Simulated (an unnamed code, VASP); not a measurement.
## AgCl: VASP beside the unnamed code

POSCAR

```
AgCl
1.0
    0.0000000000      2.7350000000      2.7350000000
    2.7350000000      0.0000000000      2.7350000000
    2.7350000000      2.7350000000      0.0000000000
Ag Cl
1 1
Direct
    0.0000000000      0.0000000000      0.0000000000
    0.5000000000      0.5000000000      0.5000000000
```

The input INCAR.step1:

```
SYSTEM = AgCl
  PREC = Accurate
  ENCUT = 520
  EDIFF = 1E-5
  ISMEAR = -1
  SIGMA = 0.05
  LREAL = .False.
  LASPH = .True.
  NELM = 100
  ALGO = Normal
  ISIF = 2
  LWAVE = .True.
  GGA = PE
  NBANDS = 16
```

INCAR.step2

```
SYSTEM = AgCl
  PREC = Accurate
  ENCUT = 520
  EDIFF = 1E-6
  ISMEAR = -1
  SIGMA = 0.05
  LREAL = .False.
  LASPH = .True.
  NELM = 100
  ALGO = Normal
  ISIF = 2
  LWAVE = .False.
  LCHARG = .True.
  GGA = PE
  LHFCALC = .True.
  HFSCREEN = 0.2079
  PRECFOCK = Normal
  LELF = .True.
  LVHAR = .True.
  ISTART = 1
  NBANDS = 16
```

Contents of KPOINTS:

```
regular mesh
0
Gamma
  5 5 5
  0 0 0
```

File input.yaml:

```yaml
crystal:
  lattice:
    - [0.0, 2.735, 2.735]
    - [2.735, 0.0, 2.735]
    - [2.735, 2.735, 0.0]
  atoms:
    - { symbol: Ag, position: [0.0, 0.0, 0.0] }
    - { symbol: Cl, position: [0.5, 0.5, 0.5] }
hamiltonian:
  xc: hse06
  pseudopotentials: { kind: paw }
kpoints:
  mp_grid: { grid: [5, 5, 5] }
scf:
  occupations: { method: fermi_dirac, width: 0.05 }
  n_extra_bands: 6
output:
  forces: true
  stress: true
  eigenvalues: true
  dos: { projected: true, de: 0.05 }
```

Alike in both runs: functional HSE06; k mesh 5 × 5 × 5; occupations fermi-dirac, width 0.05 eV; no spin polarisation.

|  | VASP | unnamed code |
| --- | --- | --- |
| version | VASP 6.6.1 | unnamed code |
| potentials or method | VASP PAW PBE potentials, release 64 (Ag, Cl) | unnamed-code PAW |
| plane-wave cutoff (eV) | 520 | 420 |
| valence electrons in the cell | 18 | 26 |
| task | single point | projected density of states |

VASP gave:

```
gap on the k mesh at the Fermi level (eV) : 2.54
least direct gap on the mesh (eV)         : 4.81
pressure (GPa)                            : 3.5
```

Question: What did the unnamed code give for the same quantities?

Answer: gap on the k mesh at the Fermi level (eV): 2.56; least direct gap on the mesh (eV): 4.82; pressure (GPa): 3.7.

With one functional, cell and mesh, what is left measures potentials, basis and numerics. VASP's potentials hold 18 valence electrons a cell and the unnamed code's 26, so a difference there can come from the potentials and not from the codes.

Noted on the unnamed code's run: odd divisions of the mesh miss points on the zone boundary, where band edges often lie, so the gap on the mesh can be too wide.

How long it took:

|  | VASP | unnamed code |
| --- | --- | --- |
| wall time | not given | 26 s |
| run on | 1 core | 1 thread |
| processor | Intel Xeon Platinum 8488C (Sapphire Rapids) | Intel Xeon at 2.3 GHz |
| launch command | `mpirun -np 1 vasp_std > vasp.out` | `dft run input.yaml --threads 1 --pin off --max-ram 3584MiB --backend cpu --events-out ev --progress --plain --runs-dir out` |

Each run was timed once on a host shared with other jobs, which can slow it. A time includes anything else that the run computed. The unnamed code was a development build. These times show the scale of the cost.
